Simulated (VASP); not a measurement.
# HfN (Fm-3m) in VASP: single point with LDA

Aim: the single point of HfN with LDA.

All numbers are computed with VASP 6.6.1; they aren't measurements. Logs are shortened: lines on timing, memory, paths and dates and some standing lists are left out, and cuts for length are marked.

## 1. The cell of the first run

It takes space group Fm-3m (No. 225, cubic). Conventional cell: a = 4.468 Å, b = 4.468 Å, c = 4.468 Å, α = 90.00°, β = 90.00°, γ = 90.00°. Hf (site symmetry m-3m) has 6 N at 2.23 Å within 3.0 Å. N (site symmetry m-3m) has 6 Hf at 2.23 Å within 3.0 Å.

## 2. Single point, LDA

Contents of INCAR:

```
PREC = Accurate
ENCUT = 600
EDIFF = 1E-6
ISMEAR = 0
SIGMA = 0.1
LREAL = False
LASPH = True
NELM = 120
ALGO = Normal
ISIF = 2
LWAVE = False
LCHARG = True
LELF = True
LVHAR = True
NBANDS = 14
GGA_COMPAT = False
```

Contents of KPOINTS:

```
regular mesh
0
Gamma
  16 16 16
```

Contents of POSCAR:

```
HfN
1.0
    0.0000000000      2.2341142204      2.2341142204
    2.2341142204      0.0000000000      2.2341142204
    2.2341142204      2.2341142204      0.0000000000
Hf N
1 1
Direct
    0.0000000000      0.0000000000      0.0000000000
    0.5000000000      0.5000000000      0.5000000000
```

Potentials or basis: VASP PAW LDA potentials, release 64 (Hf_pv, N).

On the command line:

```sh
$ cat potpaw_LDA.64/Hf_pv/POTCAR potpaw_LDA.64/N/POTCAR > POTCAR
$ mpirun -np 1 vasp_std > vasp.out
```

OUTCAR:

```text
PREC = Accurate
   ENCUT = 600
   EDIFF = 1E-6
   ISMEAR = 0
   LREAL = False
   LASPH = True
   NELM = 120
   ISIF = 2

 ion  position               nearest neighbor table
   1  0.000  0.000  0.000-   2 2.23   2 2.23   2 2.23   2 2.23   2 2.23   2 2.23
   2  0.500  0.500  0.500-   1 2.23   1 2.23   1 2.23   1 2.23   1 2.23   1 2.23

  LATTYP: Found a face centered cubic cell.
 ALAT       =     4.4682284408

  Lattice vectors:

 A1 = (   0.0000000000,   2.2341142204,   2.2341142204)
 A2 = (   2.2341142204,   0.0000000000,   2.2341142204)
 A3 = (   2.2341142204,   2.2341142204,   0.0000000000)

Analysis of symmetry for initial positions (statically):
=====================================================================
 Subroutine PRICEL returns:
 Original cell was already a primitive cell.

 Routine SETGRP: Setting up the symmetry group for a
 face centered cubic supercell.

 Subroutine GETGRP returns: Found 48 space group operations
 (whereof 48 operations were pure point group operations)
 out of a pool of 48 trial point group operations.

The static configuration has the point symmetry O_h .

Analysis of symmetry for dynamics (positions and initial velocities):
=====================================================================
 Subroutine PRICEL returns:
 Original cell was already a primitive cell.

 Routine SETGRP: Setting up the symmetry group for a
 face centered cubic supercell.

 Subroutine GETGRP returns: Found 48 space group operations
 (whereof 48 operations were pure point group operations)
 out of a pool of 48 trial point group operations.

The dynamic configuration has the point symmetry O_h .

 Subroutine INISYM returns: Found 48 space group operations
 (whereof 48 operations are pure point group operations),
 and found     1 'primitive' translations

----------------------------------------------------------------------------------------

                                     Primitive cell

  volume of cell :      22.3021

  direct lattice vectors                    reciprocal lattice vectors
     0.000000000  2.234114220  2.234114220    -0.223802344  0.223802344  0.223802344
     2.234114220  0.000000000  2.234114220     0.223802344 -0.223802344  0.223802344
     2.234114220  2.234114220  0.000000000     0.223802344  0.223802344 -0.223802344

  length of vectors
     3.159514630  3.159514630  3.159514630     0.387637031  0.387637031  0.387637031

  position of ions in fractional coordinates (direct lattice)
     0.000000000  0.000000000  0.000000000
     0.500000000  0.500000000  0.500000000

  ion indices of the primitive-cell ions
   primitive index   ion index
                 1           1
                 2           2

----------------------------------------------------------------------------------------

 KPOINTS: regular mesh

Automatic generation of k-mesh.
 Grid dimensions read from file:
 generate k-points for:   16   16   16

 Generating k-lattice:

  Cartesian coordinates                     Fractional coordinates (reciprocal lattice)
    -0.013987647  0.013987647  0.013987647     0.062500000  0.000000000  0.000000000
     0.013987647 -0.013987647  0.013987647     0.000000000  0.062500000  0.000000000
     0.013987647  0.013987647 -0.013987647     0.000000000  0.000000000  0.062500000

  Length of vectors
     0.024227314  0.024227314  0.024227314

  Shift w.r.t. Gamma in fractional coordinates (k-lattice)
     0.000000000  0.000000000  0.000000000

 Subroutine IBZKPT returns following result:
 ===========================================

 Found    145 irreducible k-points:

 Following reciprocal coordinates:
            Coordinates               Weight
  0.000000  0.000000  0.000000      1.000000
  0.062500  0.000000  0.000000      8.000000
  0.125000  0.000000  0.000000      8.000000
  0.187500  0.000000  0.000000      8.000000
  0.250000  0.000000  0.000000      8.000000
  0.312500  0.000000  0.000000      8.000000
[... 16 lines left out ...]
 -0.125000  0.062500  0.000000     24.000000
 -0.062500  0.062500  0.000000     12.000000
 [... further k-points ...]
   k-points           NKPTS =    145   k-points in BZ     NKDIM =    145   number of bands    NBANDS=     14
   number of dos      NEDOS =    301   number of ions     NIONS =      2
   total plane-waves  NPLWV =  21952
   dimension x,y,z NGX =    28 NGY =   28 NGZ =   28
   dimension x,y,z NGXF=    56 NGYF=   56 NGZF=   56
   ions per type =               1   1
   NGX,Y,Z   is equivalent  to a cutoff of  14.73, 14.73, 14.73 a.u.
   NGXF,Y,Z  is equivalent  to a cutoff of  29.47, 29.47, 29.47 a.u.
 SYSTEM =  unknown system
   PREC   = accura    normal or accurate (medium, high low for compatibility)
   ISTART =      0    job   : 0-new  1-cont  2-samecut
   ICHARG =      2    charge: 1-file 2-atom 10-const
   ISPIN  =      1    spin polarized calculation?
   LNONCOLLINEAR =      F non collinear calculations
   LSORBIT =      F    spin-orbit coupling
   LASPH  =      T    aspherical Exc in radial PAW
   ENCUT  =  600.0 eV  44.10 Ry    6.64 a.u.   6.31  6.31  6.31*2*pi/ulx,y,z
   NELM   =    120;   NELMIN=  2; NELMDL= -5     # of ELM steps
   EDIFF  = 0.1E-05   stopping-criterion for ELM
   LREAL  =      F    real-space projection
   EDIFFG = 0.1E-04   stopping-criterion for IOM
   NSW    =      0    number of steps for IOM
   IBRION =     -1    ionic relax: 0-MD 1-quasi-New 2-CG
   NFREE  =      0    steps in history (QN), initial steepest desc. (CG)
   ISIF   =      2    stress and relaxation
   ISYM   =      2    0-nonsym 1-usesym 2-fastsym
   POTIM  = 0.5000    time-step for ionic-motion
   TEBEG  =    0.0;   TEEND  =   0.0 temperature during run
   PSTRESS=    0.0 pullay stress
   NELECT =      15.0000    total number of electrons
   NUPDOWN=      -1.0000    fix difference up-down
   EMIN   =  10.00;   EMAX   =-10.00  energy-range for DOS
   EFERMI =   0.00;   METHOD = LEGACY
   ISMEAR =     0;   SIGMA  =   0.10  broadening in eV -4-tet -1-fermi 0-gaus
   EFERMI_NEDOS =   21; number of points for ismear=-14 and -15
   IALGO  =     38    algorithm
   IMIX   =      4    mixing-type and parameters
     AMIX     =   0.40;   BMIX     =  1.00
     AMIX_MAG =   1.60;   BMIX_MAG =  1.00
  volume/ion in A,a.u.               =      11.15        75.25
  Fermi-wavevector in a.u.,A,eV,Ry     =   1.434355  2.710537 27.992263  2.057373
  Thomas-Fermi vector in A             =   2.553772
   LORBIT       =      0    0 simple, 1 ext, 2 COOP (PROOUT), +10 PAW based schemes
   GGA     = CA    functional components
   LHFCALC =     F    Hartree Fock is set to
   AEXX    =    0.0000 exact exchange contribution
   IVDW    =     0    specifies the selected vdW correction
   LEPSILON=     F    determine dielectric tensor
   LRPA    =     F    only Hartree local field effects (RPA)
 non-spin polarized calculation
 Gauss-broadening in eV      SIGMA  =   0.10
  energy-cutoff  :      600.00
  volume of cell :       22.30
 maximum number of plane-waves:       757
 NGX is ok and might be reduce to    28

 number of electron      15.0000001 magnetization

 Free energy of the ion-electron system (eV)
  ---------------------------------------------------
  ext. energy  EPLUGINS =         0.00000000
  ---------------------------------------------------
  free energy    TOTEN  =       -23.87274632 eV

  energy without entropy =      -23.86968162  energy(sigma->0) =      -23.87121397

 E-fermi :   8.4923     XC(G=0): -13.1518

 val. band max:        8.4909110334   @ k =  -0.1250   0.0625   0.0000
 cond. band min:       8.5037680067   @ k =   0.3750   0.1250   0.0000
 fundamental gap:      0.0128569733
 Fermi energy:         8.4922855760

 k-point     1 :       0.0000    0.0000    0.0000
  band No.  band energies     occupation
      1     -22.3081      2.00000
      2     -22.3081      2.00000
      3     -22.3081      2.00000
      4      -8.9285      2.00000
      5       5.5127      2.00000
      6       5.5127      2.00000
      7       5.5127      2.00000
      8       8.0878      2.00000
      9       8.0878      2.00000
     10       8.0878      2.00000
     11      10.4880      0.00000
     12      10.4880      0.00000
     13      10.8158      0.00000
     14      18.2275      0.00000

 k-point     2 :       0.0625    0.0000    0.0000
  band No.  band energies     occupation
      1     -22.3553      2.00000
      2     -22.3118      2.00000
      3     -22.3118      2.00000
      4      -8.8287      2.00000
      5       5.1006      2.00000
      6       5.2577      2.00000
      7       5.2577      2.00000
      8       8.2173      1.99990
      9       8.2301      1.99979
     10       8.2301      1.99979
     11      10.8144      0.00000
     12      10.8144      0.00000
     13      11.0946      0.00000
     14      18.5466      0.00000

 k-point     3 :       0.1250    0.0000    0.0000
  band No.  band energies     occupation
      1     -22.4870      2.00000
      2     -22.3226      2.00000
      3     -22.3226      2.00000
      4      -8.5423      2.00000
      5       4.1755      2.00000
      6       4.6741      2.00000
      7       4.6741      2.00000
      8       8.4457      1.49032
      9       8.6006      0.12543
     10       8.6006      0.12543
     11      11.6574      0.00000
     12      11.6574      0.00000
     13      11.8105      0.00000
     14      19.4358      0.00000
[... 324 lines left out ...]
 k-point    23 :      -0.1250    0.0625    0.0000
  band No.  band energies     occupation
      1     -22.5631      2.00000
      2     -22.3625      2.00000
      3     -22.3163      2.00000
      4      -8.3389      2.00000
      5       3.5601      2.00000
      6       4.1755      2.00000
      7       4.6507      2.00000
      8       8.4909      1.01551
      9       8.5703      0.26972
     10       9.3413      0.00000
     11      11.2127      0.00000
     12      12.6228      0.00000
     13      12.6704      0.00000
     14      19.9974      0.00000

 k-point    24 :      -0.0625    0.0625    0.0000
  band No.  band energies     occupation
      1     -22.4205      2.00000
      2     -22.3359      2.00000
      3     -22.3099      2.00000
      4      -8.6688      2.00000
      5       4.4739      2.00000
      6       4.7981      2.00000
      7       5.1367      2.00000
      8       8.2684      1.99845
      9       8.2789      1.99745
     10       8.7410      0.00044
     11      10.7419      0.00000
     12      11.5911      0.00000
     13      11.6985      0.00000
     14      19.0531      0.00000

 [... further k-points ...]

------------------------ aborting loop because EDIFF is reached ----------------------------------------

  FORCE on cell =-STRESS in cart. coord.  units (eV):
  Direction    XX          YY          ZZ          XY          YZ          ZX
  --------------------------------------------------------------------------------------
  -------------------------------------------------------------------------------------
  Total       -0.1836469     -0.1836469     -0.1836469      0.0000000      0.0000000     -0.0000000
  in kB      -13.1931362    -13.1931362    -13.1931362      0.0000000      0.0000000     -0.0000000
  external PRESSURE =     -13.1931362 kB  Pullay stress =       0.0000000 kB

 VOLUME and BASIS-vectors are now :
 -----------------------------------------------------------------------------
  energy-cutoff  :      600.00
  volume of cell :       22.30
      direct lattice vectors                 reciprocal lattice vectors
     0.000000000  2.234114220  2.234114220    -0.223802344  0.223802344  0.223802344
     2.234114220  0.000000000  2.234114220     0.223802344 -0.223802344  0.223802344
     2.234114220  2.234114220  0.000000000     0.223802344  0.223802344 -0.223802344

 POSITION                                       TOTAL-FORCE (eV/Angst)
 -----------------------------------------------------------------------------------
      0.00000      0.00000      0.00000         0.000000      0.000000      0.000000
      2.23411      2.23411      2.23411        -0.000000     -0.000000     -0.000000
 -----------------------------------------------------------------------------------
    total drift:                                0.000000      0.000000      0.000000

  FREE ENERGIE OF THE ION-ELECTRON SYSTEM (eV)
  ---------------------------------------------------
  free  energy   TOTEN  =       -23.8727463204 eV

  energy  without entropy=      -23.8696816189  energy(sigma->0) =      -23.87121397
```

Run time: 1.9 min. Hardware: 1 thread of Intel Xeon 8481C, shared host; peak memory 0.19 GiB.

Results:

| Property | Result |
| --- | --- |
| Free energy | -23.8727 eV |
| Pressure | -1.3 GPa |
| Band gap on the k mesh | zero (an odd number of electrons rules out a gap without spin polarisation) |

Caveat: spin-orbit coupling is left out, which moves the levels of the heavy elements; an odd number of electrons without spin polarisation forces a metal; a magnetic or distorted state may lie lower.
